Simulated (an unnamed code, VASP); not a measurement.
# Si in VASP and in the unnamed code

```
Si
1.0
     3.84276    0.00000    0.00000
     0.00000    3.84276    0.00000
     0.00000    0.00000    3.84276
Si
4
Direct
  0.87500 0.12500 0.62500
  0.37500 0.37500 0.37500
  0.12500 0.62500 0.87500
  0.62500 0.87500 0.12500
```

Alike in both runs: task relaxation of cell and atoms; functional PBE; k mesh 4 × 4 × 4; occupations gaussian, width 0.1 eV; no spin polarisation.

|  | VASP | unnamed code |
| --- | --- | --- |
| version | VASP 6.6.1 | unnamed code |
| potentials or method | VASP PAW PBE potentials, release 64 (Si), cutoff 600 eV | scalar-relativistic, plane waves, PAW |
| valence electrons in the cell | 16 | 16 |

VASP gave:

- gap on the k mesh at the Fermi level, each at its own relaxed structure (eV): none
- relaxed volume (Å³/atom): 17.66
- relaxed cell length with the largest relative difference (Å): 4.134

**Question.** What did the unnamed code give for the same quantities?

**Answer.** gap on the k mesh at the Fermi level, each at its own relaxed structure (eV): none; relaxed volume (Å³/atom): 17.69; relaxed cell length with the largest relative difference (Å): 4.136.

A gap of «none» marks a metal or a gap that the smearing closes.

The k mesh is coarse, so the values compare programs but aren't converged. Noted on VASP's run: the volume moved by over 15 %.

How long it took:

- unnamed code: 4.3 s of wall time on 1 thread of an AMD EPYC 7R43 (Zen 3), started by `dft run input.yaml --threads 1 --pin off --max-ram 2048MiB --backend cpu --events-out ev --progress --plain --runs-dir out`.

Each run was timed once on a shared host, so it is rough. The unnamed code's time covers its whole relaxation, of 5 steps. The unnamed code was a development build.
